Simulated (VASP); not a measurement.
Al5Ga3N8: relaxation of volume and atoms at fixed shape with PBEsol

Crystal: Al5Ga3N8.

```
Ga Al N
1.0
     8.84695    0.00000    0.00000
     0.00000    8.84695    0.00000
     0.00000    0.00000    8.84695
Ga Al N
12 20 32
Direct
  0.00233 0.00175 0.99428
  0.99420 0.99976 0.50174
  0.99597 0.49688 0.00125
  0.00202 0.50438 0.49665
  0.25412 0.25017 0.99757
  0.25073 0.25039 0.50372
  0.24851 0.49598 0.25739
  0.24862 0.49797 0.75035
  0.74783 0.99863 0.75191
  0.00102 0.24618 0.74790
  0.50155 0.25060 0.75392
  0.49850 0.74603 0.24942
  0.49660 0.00135 0.00541
  0.49962 0.00249 0.49890
  0.49750 0.49907 0.99972
  0.49710 0.49980 0.49856
  0.24894 0.74967 0.99604
  0.25117 0.75309 0.49940
  0.75303 0.25041 0.00060
  0.74970 0.24979 0.50257
  0.75074 0.74562 0.00318
  0.75368 0.74784 0.49940
  0.25022 0.99758 0.24944
  0.25159 0.99699 0.74633
  0.74884 0.99817 0.25179
  0.75155 0.49989 0.24905
  0.74946 0.49523 0.74877
  0.00100 0.24791 0.24630
  0.99946 0.75165 0.25161
  0.99930 0.75155 0.74740
  0.50081 0.24726 0.24724
  0.50051 0.75140 0.74972
  0.12568 0.12501 0.12457
  0.12672 0.12360 0.62377
  0.12792 0.62117 0.12232
  0.13022 0.62241 0.62687
  0.62621 0.12663 0.12960
  0.62660 0.12471 0.62577
  0.62513 0.62617 0.12298
  0.62355 0.62096 0.62278
  0.37173 0.37499 0.12373
  0.37333 0.37095 0.62712
  0.37100 0.87130 0.12450
  0.37851 0.87731 0.62289
  0.87302 0.37442 0.12861
  0.87511 0.37211 0.62373
  0.87343 0.87579 0.12812
  0.87511 0.87551 0.62784
  0.37555 0.12608 0.37658
  0.37745 0.12624 0.87341
  0.37412 0.62271 0.37480
  0.37152 0.62706 0.87816
  0.87302 0.12335 0.37122
  0.87760 0.12705 0.87392
  0.87303 0.62436 0.37865
  0.87322 0.62506 0.87772
  0.12267 0.37752 0.37480
  0.12351 0.37660 0.87678
  0.12649 0.87453 0.37329
  0.12575 0.87374 0.87989
  0.62652 0.37515 0.37227
  0.62499 0.37429 0.87648
  0.62400 0.87594 0.37829
  0.62096 0.87231 0.87612
```

| Item | Value |
| --- | --- |
| Program | VASP 6.6.1 |
| Task | relaxation of volume and atoms at fixed shape |
| Functional | PBEsol |
| Potentials or basis | VASP PAW PBE potentials, release 64 (Ga_d, Al, N) |
| Cutoff | 600 eV |
| k mesh | 1 × 1 × 1, shifted |
| Occupations | fermi-dirac, width 0.05 eV |
| Spin | no spin polarisation |
| Dipole correction | no |
| Further INCAR settings | LREAL = Auto; ALGO = Normal; EDIFF = 1e-06; ISYM = 0; IBRION = 2; EDIFFG = -0.03; NSW = 100; ISIF = 8 |

```json
{
  "Relaxed volume": "10.80 Å³/atom",
  "Relaxed cell": "a = 8.841 Å, b = 8.841 Å, c = 8.841 Å, α = 90.00°, β = 90.00°, γ = 90.00°",
  "Space group after relaxing (to 0.1 Å)": "P1 (No. 1)",
  "Energy gained by relaxing": "24.2 meV/atom",
  "Ionic steps": "12",
  "Pressure after relaxing": "0.0 GPa",
  "Largest force after relaxing": "0.027 eV/Å",
  "Band gap on the k mesh": "4.07 eV"
}
```

Forces in eV/Å, atoms in the order of the input:
```
Ga   0.005  0.002  0.007
Ga   0.010  0.016 -0.011
Ga   0.007  0.007  0.004
Ga  -0.003 -0.014 -0.001
Ga  -0.004  0.000  0.012
Ga  -0.001  0.006 -0.002
Ga   0.004  0.001  0.005
Ga  -0.003 -0.007  0.008
Ga  -0.001 -0.001 -0.009
Ga   0.008  0.012  0.007
Ga  -0.010  0.002 -0.008
Ga   0.005  0.004 -0.014
Al   0.005  0.016  0.001
Al  -0.018 -0.003  0.006
Al  -0.013 -0.007 -0.005
Al   0.009  0.003 -0.008
Al  -0.003  0.000 -0.002
Al  -0.011 -0.005  0.000
Al   0.002  0.004 -0.002
Al  -0.007 -0.004  0.008
Al   0.008 -0.001  0.000
Al   0.015 -0.004 -0.007
Al  -0.001 -0.007 -0.006
Al  -0.013  0.001  0.003
Al   0.007  0.012  0.006
Al  -0.005 -0.016 -0.008
Al  -0.003  0.000  0.000
Al   0.007  0.003 -0.007
Al   0.007 -0.003  0.003
Al   0.007 -0.006  0.007
Al  -0.001 -0.012  0.008
Al  -0.005  0.000  0.000
N    0.002 -0.009  0.010
N    0.003  0.010 -0.002
N    0.014  0.002 -0.005
N   -0.004 -0.012  0.007
N    0.005  0.014 -0.004
N   -0.010 -0.009  0.003
N    0.003 -0.016 -0.012
N    0.005  0.000 -0.002
N    0.007 -0.010  0.006
N   -0.002  0.005 -0.005
N   -0.003  0.016 -0.014
N   -0.026 -0.002  0.008
N   -0.003 -0.005 -0.006
N   -0.008 -0.001  0.010
N   -0.001  0.000  0.010
N    0.024 -0.005 -0.005
N   -0.017 -0.005  0.006
N   -0.008  0.003 -0.005
N    0.008  0.009  0.002
N    0.000 -0.004 -0.005
N    0.011  0.018  0.000
N    0.003  0.000  0.006
N   -0.001 -0.021  0.010
N    0.000  0.001 -0.011
N   -0.008  0.003  0.000
N    0.003  0.002  0.007
N    0.008 -0.003  0.002
N   -0.011  0.004 -0.001
N    0.006 -0.003 -0.002
N   -0.003  0.001 -0.007
N    0.000  0.006  0.019
N   -0.003  0.006 -0.014
```

The path:
```csv
step,energy change (eV),largest force (eV/Å),pressure (GPa),volume (Å³)
1,0.0000,2.1159,0.29,692.44
2,-1.2034,1.0401,-0.81,694.40
3,-1.3002,0.7632,-0.76,693.97
4,-1.4851,0.3164,0.53,689.29
5,-1.4852,0.3149,0.50,689.38
6,-1.5334,0.1667,-0.10,691.44
7,-1.5334,0.1689,-0.12,691.46
8,-1.5455,0.0687,-0.04,691.20
9,-1.5456,0.0759,-0.03,691.16
10,-1.5488,0.0359,0.07,690.92
11,-1.5489,0.0493,0.05,690.86
12,-1.5502,0.0271,-0.03,691.16
```

Final structure:
```
Ga Al N
1.0
     8.84149    0.00000    0.00000
     0.00000    8.84149    0.00000
     0.00000    0.00000    8.84149
Ga Al N
12 20 32
Cartesian
  8.8388 8.8192 0.0141
  8.8322 8.8177 4.4076
  8.8155 4.4293 0.0115
  8.8207 4.4354 4.4149
  2.2257 2.1921 0.0143
  2.2236 2.1903 4.4095
  2.2175 4.4248 2.2113
  2.2242 4.4442 6.6321
  6.6127 8.8201 6.6353
  8.8233 2.2018 6.6280
  4.4380 2.2034 6.6370
  4.4279 6.6320 2.2140
  4.4235 8.8245 0.0131
  4.4245 8.8282 4.4144
  4.4396 4.4267 0.0038
  4.4419 4.4227 4.4206
  2.2177 6.6352 8.8412
  2.2202 6.6416 4.4244
  6.6124 2.2088 0.0240
  6.6183 2.2109 4.4011
  6.6212 6.6219 0.0052
  6.6163 6.6204 4.4211
  2.2180 8.8278 2.2136
  2.2268 8.8080 6.6320
  6.6198 8.8362 2.2099
  6.6207 4.4157 2.2150
  6.6161 4.4311 6.6334
  8.8185 2.1972 2.2120
  8.8297 6.6336 2.2124
  8.8363 6.6282 6.6356
  4.4400 2.1994 2.2122
  4.4234 6.6269 6.6322
  1.1013 1.0964 1.1662
  1.1285 1.0620 5.5523
  1.1019 5.5778 1.1053
  1.1018 5.5798 5.5210
  5.5205 1.0896 1.1056
  5.5289 1.0970 5.4706
  5.5519 5.4989 1.0905
  5.5206 5.5262 5.5283
  3.3791 3.3155 1.1079
  3.3449 3.3370 5.5029
  3.2919 7.7530 1.0870
  3.3316 7.7299 5.5220
  7.7028 3.2873 1.1402
  7.6724 3.3159 5.5220
  7.6972 7.7024 1.1337
  7.7270 7.6759 5.5276
  3.3531 1.0662 3.2814
  3.3254 1.0412 7.7352
  3.3226 5.5246 3.3731
  3.3516 5.5518 7.7738
  7.7027 1.1180 3.2924
  7.6983 1.1166 7.7727
  7.6962 5.5550 3.2823
  7.7032 5.5542 7.7097
  1.0727 3.2860 3.2926
  1.1068 3.3167 7.7414
  1.1338 7.7011 3.2850
  1.1271 7.7020 7.7125
  5.5212 3.3174 3.3131
  5.5554 3.3384 7.7676
  5.5532 7.7561 3.3423
  5.4936 7.6999 7.7719
```

Levels at points of the mesh, in eV from the valence-band top:
```
           k point  band 185  band 186  band 187  band 188  band 189  band 190  band 191  band 192
(0.25, 0.25, 0.25)     -0.29     -0.23     -0.03     -0.01      4.08      4.08      4.09      4.15
```

It took 51 min on 4 MPI ranks on Intel(R) Xeon(R) Platinum 8259CL CPU @ 2.50GHz (Skylake/Cascade Lake), with other jobs on the host, peak memory 0.39 GiB a rank.

Caveat: the PAW data sets were made with another functional, which shifts forces and pressure a little; a shifted mesh leaves out Γ, where band edges can lie. A k mesh can miss the band edges.
